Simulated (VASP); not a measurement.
Wanted: the native input for a VASP 6.6.1 run.

* Task: single point
* Functional: PBEsol
* Potentials or basis: VASP PAW PBE potentials, release 64 (Mo_sv, S)
* Cutoff: 500 eV
* k mesh: 10 × 10 × 5
* Occupations: methfessel-paxton, width 0.1 eV
* Spin: no spin polarisation
* Dipole correction: no
* Further INCAR settings: ALGO = Normal; EDIFF = 1e-06; NBANDS = 20

The structure of MoS2 lies in POSCAR:

```
MoS2
1.0
    3.2907646979      0.0000000000      0.0000000000
   -1.6453818392      2.8498851331      0.0000000000
    0.0000000000      0.0000000000      6.4362784120
Mo S
1 2
Direct
    0.0000000000      0.0000000000      0.5000000000
    0.3333333333      0.6666666667      0.2553190000
    0.6666666667      0.3333333333      0.7446810000
```

The input as run:

INCAR

```
ALGO = Normal
EDIFF = 1E-6
ENCUT = 500
GGA = PS
GGA_COMPAT = F
ISIF = 2
ISMEAR = 1
LASPH = T
LCHARG = T
LELF = T
LREAL = F
LVHAR = T
LWAVE = F
NBANDS = 20
NELM = 120
PREC = Accurate
SIGMA = 0.1
```

KPOINTS

```
k-points
0
Gamma
  10 10 5
```

Potentials or basis: VASP PAW PBE potentials, release 64 (Mo_sv, S).

Command:

```console
$ cat potpaw_PBE.64/Mo_sv/POTCAR potpaw_PBE.64/S/POTCAR > POTCAR
$ mpirun -np 1 vasp_std > vasp.out
```

Results of the run:

```
Pressure               : -9.8 GPa
Largest force          : 0.827 eV/Å
Band gap on the k mesh : zero (bands 13 and 14 overlap by 0.77 eV)
```

Caveat: the cell stands under tension; the PAW data sets were made with another functional, which shifts forces and pressure a little; this functional lacks dispersion, which binds layers or chains, so the pressure and a relaxed spacing across them are unreliable.

It took 38 s on 1 thread of Intel(R) Xeon(R) Processor (Emerald Rapids), with other jobs on the host, peak memory 0.21 GiB.
